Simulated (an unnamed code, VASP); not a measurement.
# ScBSbP3 in VASP and in the unnamed code

```
Sc B Sb P
1.0
     4.12499    0.00000    0.00000
     0.00000    8.07214    0.00000
     0.00000    0.00000    4.85396
Sc B Sb P
1 1 1 3
Direct
  0.00000 0.50000 0.50000
  0.00000 0.00000 0.00000
  0.50000 0.00000 0.00000
  0.50000 0.64631 0.00000
  0.50000 0.35369 0.00000
  0.00000 0.50000 0.00000
```

Alike in both runs: functional PBE; k mesh 4 × 4 × 2; occupations gaussian, width 0.1 eV; no spin polarisation.

The unnamed code relaxed the structure, and its values are those at the end. VASP's run is a single point on that final structure, the one shown.

|  | VASP | unnamed code |
| --- | --- | --- |
| version | VASP 6.6.1 | unnamed code |
| potentials or method | VASP PAW PBE potentials, release 64 (Sc_sv, B, Sb_d_GW, P) | scalar-relativistic, plane waves, PAW |
| plane-wave cutoff (eV) | 560 | 420 |
| valence electrons in the cell | 44 | 44 |

VASP gave:

| Property | Result |
| --- | --- |
| gap on the k mesh at the Fermi level (eV) | none |
| pressure (GPa) | 0.0 |
| rms of the force components (eV/Å) | 0.015 |

Which values does the unnamed code return?

gap on the k mesh at the Fermi level (eV): none; pressure (GPa): 0.1; rms of the force components (eV/Å): 0.001.

A gap of «none» marks a metal or a gap that the smearing closes.

The k mesh is coarse, so the values compare programs but aren't converged. Spin-orbit coupling is off throughout.

Cost of the runs:

|  | VASP | unnamed code |
| --- | --- | --- |
| wall time | not given | 6.1 min |
| run on | 1 core | 1 thread |
| processor | Intel Xeon Platinum 8259CL (Skylake/Cascade Lake) | Intel Xeon at 2.5 GHz (Skylake/Cascade Lake) |
| launch command | `mpirun -np 1 vasp_std > vasp.out` | `dft run input.yaml --threads 1 --pin off --max-ram 2560MiB --backend cpu --events-out ev --progress --plain --runs-dir out` |

Each run was timed once on a host shared with other jobs, which can slow it. The unnamed code's time covers its whole relaxation, of 26 steps. The unnamed code was a development build. These times show the scale of the cost.
